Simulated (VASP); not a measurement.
# Si23C24 (a cell with a defect) in VASP: single point with PBE

Aim: the single point of Si23C24 (a cell with a defect) with PBE.

All numbers are computed with VASP 6.6.1; they aren't measurements. Logs are shortened: lines on timing, memory, paths and dates and some standing lists are left out, and cuts for length are marked.

**1. The cell of the first run**

The cell holds a defect, 47 atoms: a = 6.156 Å, b = 6.159 Å, c = 15.432 Å, α = 84.28°, β = 78.50°, γ = 60.02°.

**2. Single point, PBE, collinear spin, zero start**

File INCAR:

```
SYSTEM = Si23C24
  PREC = Accurate
  ENCUT = 520
  EDIFF = 1E-6
  ISMEAR = 0
  SIGMA = 0.05
  LREAL = Auto
  LASPH = .True.
  NELM = 150
  ALGO = Normal
  ISIF = 2
  LWAVE = .False.
  LCHARG = .False.
  ISPIN = 2
  MAGMOM = 0 0 0 0 0 0 0 0 0 0 0 0 0 0 0 0 0 0 0 0 0 0 0 0 0 0 0 0 0 0 0 0 0 0 0 0 0 0 0 0 0 0 0 0 0 0 0
  LORBIT = 11
  GGA = PE
  NBANDS = 127
  KPAR = 2
  NCORE = 2
```

File KPOINTS:

```
regular mesh
0
Gamma
  2 2 2
  0 0 0
```

File POSCAR:

```
Si23C24
1.0
   -6.1556000000      0.0000000000      0.0000000000
   -3.0778000000     -5.3350000000      0.0000000000
   -3.0778000000      0.0000000000     15.1219000000
Si C
23 24
Direct
    0.4885334171      0.1608342195      0.8620419396
    0.9795660129      0.6697707950      0.8620368949
    0.4885839082      0.6696997247      0.8620319882
    0.9043104687      0.8336641851      0.3576037258
    0.4042632948      0.8343925491      0.3569688350
    0.9055553303      0.3328298749      0.3569947328
    0.4044983637      0.3328319469      0.3569973497
    0.9878559337      0.5002034546      0.5239562768
    0.4894234907      0.5001502155      0.5208842134
    0.9877881989      0.0001655376      0.5240327669
    0.4878857203      0.0001619231      0.5240351001
    0.7379935127      0.4988862429      0.0250578602
    0.2370275969      0.5001768682      0.0256759210
    0.7381142744      1.0006200109      0.0249512196
    0.2362025378      1.0006126167      0.0249407953
    0.7372924566      0.8334876070      0.6918070423
    0.2402132914      0.8301247598      0.6892856025
    0.7352352656      0.3351654859      0.6892434080
    0.2402324611      0.3351585131      0.6892273231
    0.8213437050      0.1665230140      0.1906863893
    0.3211614781      0.1662945521      0.1912707954
    0.8204391624      0.6669343672      0.1917153531
    0.3208201276      0.6669480214      0.1917115673
    0.9245875566      0.5003972406      0.6502935545
    0.4278948951      0.5002376189      0.6438312156
    0.9246038254      1.0001407443      0.6503457246
    0.4247778491      1.0001147887      0.6503488355
    0.6737855530      0.5011837929      0.1511521633
    0.1746130361      0.5001030439      0.1505875461
    0.6740292975     -0.0007666352      0.1509402864
    0.1756875978     -0.0007629439      0.1509342009
    0.9199270941      0.1668934846      0.9931392173
    0.4244781501      0.1661327671      0.9847782398
    0.9234484034      0.6671281192      0.9847597064
    0.4245811444      0.6671101079      0.9847555206
    0.8417066234      0.8335536349      0.4829111717
    0.3415633578      0.8349790962      0.4817664457
    0.8437983846      0.3326064253      0.4817958846
    0.3416773704      0.3326081066      0.4817985250
    0.6744620313      0.8335565275      0.8173979330
    0.2020228504      0.7839467735      0.8119001778
    0.6277947278      0.3582323636      0.8118717345
    0.2020682177      0.3583487263      0.8118546082
    0.7585811864      0.1665508745      0.3161684079
    0.2585670502      0.1669853331      0.3157661055
    0.7586125685      0.6666367855      0.3166390944
    0.2580035050      0.6666371736      0.3166368387
```

Potentials or basis: VASP PAW PBE potentials, release 64 (Si, C).

Command:

```bash
$ cat potpaw_PBE.64/Si/POTCAR potpaw_PBE.64/C/POTCAR > POTCAR
$ mpirun -np 4 vasp_std > vasp.out
```

OUTCAR:

```text
SYSTEM = Si23C24
   PREC = Accurate
   ENCUT = 520
   EDIFF = 1E-6
   ISMEAR = 0
   LREAL = Auto
   LASPH = .True.
   NELM = 150
   ISIF = 2
   ISPIN = 2
   LORBIT = 11
   GGA = PE

 ion  position               nearest neighbor table
   1  0.489  0.161  0.862-  42 1.84  43 1.84  33 1.86  40 1.87   2 3.02   3 3.02  14 3.03  15 3.03
                            13 3.07  16 3.11   3 3.13   2 3.13
   2  0.980  0.670  0.862-  41 1.84  43 1.84  34 1.86  40 1.87   3 3.02   1 3.02  14 3.03  12 3.03
                            13 3.07  16 3.11   3 3.13   1 3.13
   3  0.489  0.670  0.862-  41 1.84  42 1.84  35 1.86  40 1.87   2 3.02   1 3.02  15 3.03  12 3.03
                            13 3.07  16 3.11   2 3.13   1 3.13
   4  0.904  0.834  0.358-  46 1.88  47 1.88  44 1.88  36 1.89  22 3.08  23 3.08   6 3.08   7 3.08
                             5 3.08   5 3.08  10 3.08  11 3.08   8 3.08   7 3.08   6 3.08  20 3.09
   5  0.404  0.834  0.357-  45 1.88  47 1.88  46 1.88  37 1.89   9 3.05  23 3.07  22 3.07  21 3.07
                             7 3.07   6 3.07   4 3.08   4 3.08  11 3.09  10 3.09   6 3.09   7 3.09
   6  0.906  0.333  0.357-  45 1.88  46 1.88  44 1.88  38 1.89   9 3.05  22 3.07  21 3.07   5 3.07
                             7 3.07   4 3.08  20 3.08   4 3.08   7 3.08   8 3.09  10 3.09   5 3.09
   7  0.404  0.333  0.357-  45 1.88  47 1.88  44 1.88  39 1.89   9 3.05  23 3.07  21 3.07   5 3.07
                             6 3.07   4 3.08  20 3.08   4 3.08   6 3.08   8 3.09  11 3.09   5 3.09
   8  0.988  0.500  0.524-  36 1.88  38 1.89  39 1.89  24 1.91  19 3.07  18 3.07   9 3.08   9 3.08
                            11 3.08  10 3.08  10 3.08  11 3.08   4 3.08   7 3.09   6 3.09  16 3.10
   9  0.489  0.500  0.521-  25 1.86  39 1.88  38 1.88  37 1.88   7 3.05   6 3.05   5 3.05   8 3.08
[... 39 lines left out ...]
  34  0.923  0.667  0.985-   2 1.86  12 1.88  14 1.88  13 1.89
  35  0.425  0.667  0.985-   3 1.86  12 1.88  15 1.88  13 1.89
  36  0.842  0.834  0.483-  10 1.88  11 1.88   8 1.88   4 1.89
  37  0.342  0.835  0.482-   9 1.88  11 1.89  10 1.89   5 1.89
  38  0.844  0.333  0.482-   9 1.88  10 1.89   8 1.89   6 1.89
  39  0.342  0.333  0.482-   9 1.88  11 1.89   8 1.89   7 1.89
  40  0.674  0.834  0.817-   3 1.87   2 1.87   1 1.87  16 1.90
  41  0.202  0.784  0.812-   2 1.84   3 1.84  17 1.87
  42  0.628  0.358  0.812-   1 1.84   3 1.84  18 1.87
  43  0.202  0.358  0.812-   2 1.84   1 1.84  19 1.87
  44  0.759  0.167  0.316-   6 1.88   7 1.88   4 1.88  20 1.90
  45  0.259  0.167  0.316-   7 1.88   6 1.88   5 1.88  21 1.88
  46  0.759  0.667  0.317-   4 1.88   6 1.88   5 1.88  22 1.89
  47  0.258  0.667  0.317-   4 1.88   7 1.88   5 1.88  23 1.89

  LATTYP: Found a face centered orthorhombic cell.
 ALAT       =     6.1556000000
 B/A-ratio  =     1.7333809864
 C/A-ratio  =     4.9132172331

  Lattice vectors:

 A1 = (  -0.0000000000,  -5.3350000000,  15.1219000000)
 A2 = (  -3.0778000000,   0.0000000000,  15.1219000000)
 A3 = (  -3.0778000000,  -5.3350000000,   0.0000000000)

Analysis of symmetry for initial positions (statically):
=====================================================================
 Subroutine PRICEL returns:
 Original cell was already a primitive cell.

 Routine SETGRP: Setting up the symmetry group for a
 face centered orthorhombic supercell.

 Subroutine GETGRP returns: Found  1 space group operations
 (whereof  1 operations were pure point group operations)
 out of a pool of  8 trial point group operations.

The static configuration has the point symmetry C_1 .

Analysis of symmetry for dynamics (positions and initial velocities):
=====================================================================
 Subroutine PRICEL returns:
 Original cell was already a primitive cell.

 Routine SETGRP: Setting up the symmetry group for a
 face centered orthorhombic supercell.

 Subroutine GETGRP returns: Found  1 space group operations
 (whereof  1 operations were pure point group operations)
 out of a pool of  8 trial point group operations.

The dynamic configuration has the point symmetry C_1 .

Analysis of structural, dynamic, and magnetic symmetry:
=====================================================================
 Subroutine PRICEL returns:
 Original cell was already a primitive cell.

 Routine SETGRP: Setting up the symmetry group for a
 face centered orthorhombic supercell.

 Subroutine GETGRP returns: Found  1 space group operations
 (whereof  1 operations were pure point group operations)
 out of a pool of  8 trial point group operations.

The overall configuration has the point symmetry C_1 .

[... 165 lines left out ...]
   ISPIN  =      2    spin polarized calculation?
   LNONCOLLINEAR =      F non collinear calculations
   LSORBIT =      F    spin-orbit coupling
   LASPH  =      T    aspherical Exc in radial PAW
   ENCUT  =  520.0 eV  38.22 Ry    6.18 a.u.  11.45 11.45 28.69*2*pi/ulx,y,z
   NELM   =    150;   NELMIN=  2; NELMDL= -5     # of ELM steps
   EDIFF  = 0.1E-05   stopping-criterion for ELM
   LREAL  =      T    real-space projection
   EDIFFG = 0.1E-04   stopping-criterion for IOM
   NSW    =      0    number of steps for IOM
   IBRION =     -1    ionic relax: 0-MD 1-quasi-New 2-CG
   NFREE  =      0    steps in history (QN), initial steepest desc. (CG)
   ISIF   =      2    stress and relaxation
   ISYM   =      2    0-nonsym 1-usesym 2-fastsym
   POTIM  = 0.5000    time-step for ionic-motion
   TEBEG  =    0.0;   TEEND  =   0.0 temperature during run
   PSTRESS=    0.0 pullay stress
   NELECT =     188.0000    total number of electrons
   NUPDOWN=      -1.0000    fix difference up-down
   EMIN   =  10.00;   EMAX   =-10.00  energy-range for DOS
   EFERMI =   0.00;   METHOD = LEGACY
   ISMEAR =     0;   SIGMA  =   0.05  broadening in eV -4-tet -1-fermi 0-gaus
   EFERMI_NEDOS =   21; number of points for ismear=-14 and -15
   IALGO  =     38    algorithm
   IMIX   =      4    mixing-type and parameters
     AMIX     =   0.40;   BMIX     =  1.00
     AMIX_MAG =   1.60;   BMIX_MAG =  1.00
  volume/ion in A,a.u.               =      10.57        71.30
  Fermi-wavevector in a.u.,A,eV,Ry     =   1.184287  2.237978 19.082665  1.402536
  Thomas-Fermi vector in A             =   2.320505
   LORBIT       =     11    0 simple, 1 ext, 2 COOP (PROOUT), +10 PAW based schemes
   GGA     = PE    functional components
   LHFCALC =     F    Hartree Fock is set to
   AEXX    =    0.0000 exact exchange contribution
   IVDW    =     0    specifies the selected vdW correction
   LEPSILON=     F    determine dielectric tensor
   LRPA    =     F    only Hartree local field effects (RPA)
 spin polarized calculation
 Gauss-broadening in eV      SIGMA  =   0.05
  energy-cutoff  :      520.00
  volume of cell :      496.61
 maximum number of plane-waves:     13400
 NGX is ok and might be reduce to    48

 number of electron     188.0000000 magnetization      -0.0000000

 number of electron     188.0000000 magnetization       0.0000000

 Free energy of the ion-electron system (eV)
  ---------------------------------------------------
  ext. energy  EPLUGINS =         0.00000000
  ---------------------------------------------------
  free energy    TOTEN  =      -347.98173860 eV

  energy without entropy =     -347.98173860  energy(sigma->0) =     -347.98173860

 E-fermi :   8.2881     XC(G=0): -11.1920

 val. band max:        8.0862947083   @ k =   0.0000   0.0000   0.0000
 cond. band min:       8.4941867278   @ k =   0.5000   0.0000   0.0000
 fundamental gap:      0.4078920195
 Fermi energy:         8.2881233411

 spin component 1

 k-point     1 :       0.0000    0.0000    0.0000
  band No.  band energies     occupation
      1      -7.6936      1.00000
      2      -7.2062      1.00000
      3      -7.0541      1.00000
      4      -5.6693      1.00000
      5      -5.5998      1.00000
      6      -4.3199      1.00000
[... 861 lines left out ...]
    105      12.3195      0.00000
    106      12.4027      0.00000
 Fermi energy:         8.2881233411

 spin component 2

 k-point     1 :       0.0000    0.0000    0.0000
  band No.  band energies     occupation
      1      -7.6936      1.00000
      2      -7.2062      1.00000
      3      -7.0541      1.00000
      4      -5.6693      1.00000
      5      -5.5998      1.00000
      6      -4.3199      1.00000
[... 861 lines left out ...]
    105      12.3195      0.00000
    106      12.4027      0.00000
 [bands above 106 left out]

------------------------ aborting loop because EDIFF is reached ----------------------------------------

  FORCE on cell =-STRESS in cart. coord.  units (eV):
  Direction    XX          YY          ZZ          XY          YZ          ZX
  --------------------------------------------------------------------------------------
  -------------------------------------------------------------------------------------
  Total       13.3869336     12.6395891     13.4782491      0.0021817      0.0013663      0.0085455
  in kB       43.1897326     40.7786048     43.4843402      0.0070388      0.0044082      0.0275701
  external PRESSURE =      42.4842259 kB  Pullay stress =       0.0000000 kB

 VOLUME and BASIS-vectors are now :
 -----------------------------------------------------------------------------
  energy-cutoff  :      520.00
  volume of cell :      496.61
      direct lattice vectors                 reciprocal lattice vectors
    -6.155600000  0.000000000  0.000000000    -0.162453701  0.093720712 -0.033064628
    -3.077800000 -5.335000000  0.000000000     0.000000000 -0.187441425  0.000000000
    -3.077800000  0.000000000 15.121900000     0.000000000  0.000000000  0.066129256

 POSITION                                       TOTAL-FORCE (eV/Angst)
 -----------------------------------------------------------------------------------
     -6.15542     -0.85805     13.03571        -0.000074     -0.017757      0.003916
    -10.74441     -3.57323     13.03564        -0.009718      0.010662      0.006443
     -7.72189     -3.57285     13.03556         0.009457      0.009084      0.006174
     -9.23306     -4.44760      5.40765        -0.001390      0.002845      0.001073
     -6.15526     -4.45148      5.39805        -0.002393     -0.002479     -0.002042
     -7.69738     -1.77565      5.39844        -0.008501     -0.001090     -0.001816
[... 39 lines left out ...]
     -7.69604     -3.55651      4.78818         0.000867     -0.000151      0.007308
     -4.61449     -3.55651      4.78815         0.003209      0.000006      0.006798
 -----------------------------------------------------------------------------------
    total drift:                                0.053250      0.001971     -0.048282

  FREE ENERGIE OF THE ION-ELECTRON SYSTEM (eV)
  ---------------------------------------------------
  free  energy   TOTEN  =      -347.9817386013 eV

  energy  without entropy=     -347.9817386007  energy(sigma->0) =     -347.98173860

 total charge

# of ion       s       p       d       tot
------------------------------------------
    1        0.708   1.004   0.000   1.713
    2        0.708   1.005   0.000   1.713
    3        0.708   1.005   0.000   1.713
    4        0.704   0.976   0.000   1.680
    5        0.704   0.978   0.000   1.682
    6        0.704   0.979   0.000   1.683
[... 39 lines left out ...]
   46        0.834   1.720   0.000   2.554
   47        0.834   1.720   0.000   2.554
--------------------------------------------------
tot         36.461  63.203   0.000  99.663

 magnetization (x)

# of ion       s       p       d       tot
------------------------------------------
    1       -0.000   0.000   0.000   0.000
    2        0.000   0.000   0.000   0.000
    3        0.000   0.000   0.000   0.000
    4       -0.000  -0.000   0.000  -0.000
    5       -0.000  -0.000   0.000  -0.000
    6        0.000   0.000   0.000   0.000
[... 39 lines left out ...]
   46       -0.000  -0.000   0.000  -0.000
   47       -0.000  -0.000   0.000  -0.000
--------------------------------------------------
tot         -0.000   0.000   0.000   0.000
```

Run time: 14 min. Hardware: 4 MPI ranks of Oxide Virtual Turin-like, shared host; peak memory 0.65 GiB.

What came out:

```
Free energy                                           : -347.9817 eV
Pressure                                              : 4.2 GPa
Largest force                                         : 0.018 eV/Å
Band gap on the k mesh                                : 0.41 eV
Net moment                                            : 0.00 μB per cell
Valence electrons inside the program's atomic spheres : Si 1.71, 1.68, 1.67, 1.70, 1.69 (each value once); C 2.54, 2.56, 2.55, 2.48, 2.57, 2.44 (each value once)
```

Forces in eV/Å, atoms in the order of the input:
```
Si   0.000 -0.018  0.004
Si  -0.010  0.011  0.006
Si   0.009  0.009  0.006
Si  -0.001  0.003  0.001
Si  -0.002 -0.002 -0.002
Si  -0.009 -0.001 -0.002
Si   0.002 -0.001 -0.002
Si  -0.002  0.008  0.005
Si  -0.001  0.000 -0.004
Si  -0.010 -0.005  0.006
Si   0.006 -0.004  0.006
Si   0.001 -0.008  0.001
Si   0.001  0.001 -0.017
Si   0.006  0.004  0.000
Si  -0.008  0.005  0.001
Si  -0.001 -0.001  0.015
Si  -0.003 -0.005  0.003
Si  -0.006  0.000  0.004
Si  -0.001 -0.001  0.010
Si  -0.002 -0.001  0.001
Si  -0.001 -0.002 -0.004
Si  -0.003  0.001 -0.007
Si   0.001  0.003 -0.006
C    0.004  0.006 -0.009
C   -0.004 -0.002 -0.013
C    0.001 -0.001 -0.009
C    0.004 -0.002 -0.010
C    0.002 -0.001  0.005
C    0.002 -0.001  0.004
C    0.003 -0.001  0.003
C    0.001 -0.004  0.004
C    0.003  0.000 -0.018
C    0.000  0.005  0.000
C    0.003 -0.001 -0.002
C   -0.004 -0.001 -0.001
C    0.002  0.001  0.002
C    0.001  0.004  0.004
C    0.002 -0.003  0.003
C    0.002 -0.002  0.003
C    0.001  0.002 -0.005
C    0.000 -0.007 -0.002
C   -0.007  0.003 -0.005
C    0.006  0.011 -0.009
C    0.005  0.000  0.009
C    0.003 -0.002  0.006
C    0.001  0.000  0.007
C    0.003  0.000  0.007
```

Caveat: the k points lie up to 0.60 Å⁻¹ apart.
